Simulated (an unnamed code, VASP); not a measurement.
# Al3GaN4 in VASP and in the unnamed code

INCAR

```
ALGO = Normal ; EDIFF = 1E-6
EDIFFG = -0.04 ; ENCUT = 600
GGA = PE ; IBRION = 2
ISIF = 3 ; ISMEAR = 0
LASPH = T ; LCHARG = F
LREAL = F ; LWAVE = F
NELM = 100 ; NSW = 90
PREC = Accurate ; SIGMA = 0.1
```

The input KPOINTS:

```
k-points
0
Gamma
  6 6 2
```

Contents of POSCAR:

```
Al3GaN4
1.0
    3.3522266300      0.0000000000      0.0000000000
    0.0000000000      3.3522266300      0.0000000000
    0.0000000000      0.0000000000      9.4815287300
Al Ga N
3 1 4
Direct
    0.5000000000      0.5000000000      0.2500000000
    0.0000000000      0.0000000000      0.5000000000
    0.5000000000      0.5000000000      0.7500000000
    0.0000000000      0.0000000000      0.0000000000
    0.5000000000      0.0000000000      0.1250000000
    0.0000000000      0.5000000000      0.3750000000
    0.5000000000      0.0000000000      0.6250000000
    0.0000000000      0.5000000000      0.8750000000
```

Input for the unnamed code:

```yaml
crystal:
  lattice:
    - [3.35222663, 0.0, 0.0]
    - [0.0, 3.35222663, 0.0]
    - [0.0, 0.0, 9.48152873]
  atoms:
    - { symbol: Al, position: [0.5, 0.5, 0.25] }
    - { symbol: Al, position: [0.0, 0.0, 0.5] }
    - { symbol: Al, position: [0.5, 0.5, 0.75] }
    - { symbol: Ga, position: [0.0, 0.0, 0.0] }
    - { symbol: "N", position: [0.5, 0.0, 0.125] }
    - { symbol: "N", position: [0.0, 0.5, 0.375] }
    - { symbol: "N", position: [0.5, 0.0, 0.625] }
    - { symbol: "N", position: [0.0, 0.5, 0.875] }
basis:
  ecutwfc: 420
kpoints:
  mp_grid: { grid: [6, 6, 2] }
hamiltonian:
  xc: pbe
scf:
  occupations: { method: gaussian, width: 0.1 }
  lower_state_search: "off"
output:
  forces: true
  stress: true
  eigenvalues: true
relax:
  adjacent_minimum: "off"
  f_tol: 0.04
  max_steps: 70
  cell: { stress_tol: 0.4 }
```

Alike in both runs: task relaxation of cell and atoms; functional PBE; k mesh 6 × 6 × 2; occupations gaussian, width 0.1 eV; no spin polarisation.

|  | VASP | unnamed code |
| --- | --- | --- |
| version | VASP 6.6.1 | unnamed code |
| potentials or method | VASP PAW PBE potentials, release 64 (Al, Ga_d, N), cutoff 600 eV | scalar-relativistic, plane waves, PAW |
| valence electrons in the cell | 42 | 42 |

The unnamed code gave:

```
gap on the k mesh at the Fermi level, each at its own relaxed structure (eV) : 3.21
relaxed volume (Å³/atom)                                                     : 10.93
relaxed cell length with the largest relative difference (Å)                 : 3.142
```

Q: What did VASP give for the same quantities?

A: gap on the k mesh at the Fermi level, each at its own relaxed structure (eV): 3.23; relaxed volume (Å³/atom): 10.92; relaxed cell length with the largest relative difference (Å): 3.140.

Noted on VASP's run: the volume moved by over 15 %.

Cost of the runs:

- unnamed code: 47 s of wall time on 1 thread of an Intel Xeon at 2.7 GHz, started by `dft run input.yaml --threads 1 --pin off --max-ram 2560MiB --backend cpu --events-out ev --progress --plain --runs-dir out`.

Each run was timed once on a shared host, so it is rough. The unnamed code's time covers its whole relaxation, of 7 steps. The unnamed code was a development build.
